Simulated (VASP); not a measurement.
**Zr3TiN4: single point with PBE**

The system is Zr3TiN4.

```
Zr Ti N
1.0
     4.52728    0.00000    0.00000
     0.00000    4.52728    0.00000
     0.00000    0.00000    4.52728
Zr Ti N
3 1 4
Direct
  0.00000 0.00000 0.50000
  0.50000 0.00000 0.00000
  0.00000 0.50000 0.00000
  0.50000 0.50000 0.50000
  0.50000 0.50000 0.00000
  0.00000 0.50000 0.50000
  0.50000 0.00000 0.50000
  0.00000 0.00000 0.00000
```

| Property | Result |
| --- | --- |
| Program | VASP 6.6.1 |
| Task | single point |
| Functional | PBE |
| Potentials or basis | VASP PAW PBE potentials, release 64 (Zr_sv, Ti_sv, N) |
| Cutoff | 520 eV |
| k mesh | 8 × 8 × 8 |
| Occupations | gaussian, width 0.1 eV |
| Spin | no spin polarisation |
| Dipole correction | no |
| k mesh for the DOS | 12 × 12 × 12 |
| Occupations for the DOS | tetrahedron |
| Further INCAR settings | ALGO = Normal; EDIFF = 1e-06; NBANDS = 44 |

- Valence electrons inside the program's atomic spheres: Zr 9.89; Ti 10.19; N 3.71, 3.75 (each value once)

Levels at points of the mesh, in eV from the Fermi level:
```tsv
k point	band 30	band 31	band 32	band 33	band 34	band 35	band 36	band 37	band 38	band 39
(0.00, 0.00, 0.00)	-2.90	-2.90	-2.90	-2.47	-2.47	-2.47	-0.44	-0.44	-0.44	0.91
(0.50, 0.00, 0.00)	-3.28	-3.24	-3.24	-2.23	-1.94	0.59	0.59	1.12	1.30	1.30
(0.50, 0.50, 0.00)	-4.70	-4.38	-4.38	0.72	0.72	1.32	1.66	1.84	1.88	1.88
(0.50, 0.50, 0.50)	-5.68	-5.02	-5.02	1.33	1.33	1.33	3.15	3.15	3.28	3.28
```

Wall time 6.4 min on 1 thread of Intel(R) Xeon(R) Platinum 8259CL CPU @ 2.50GHz (Skylake/Cascade Lake) (shared host), peak memory 0.41 GiB.
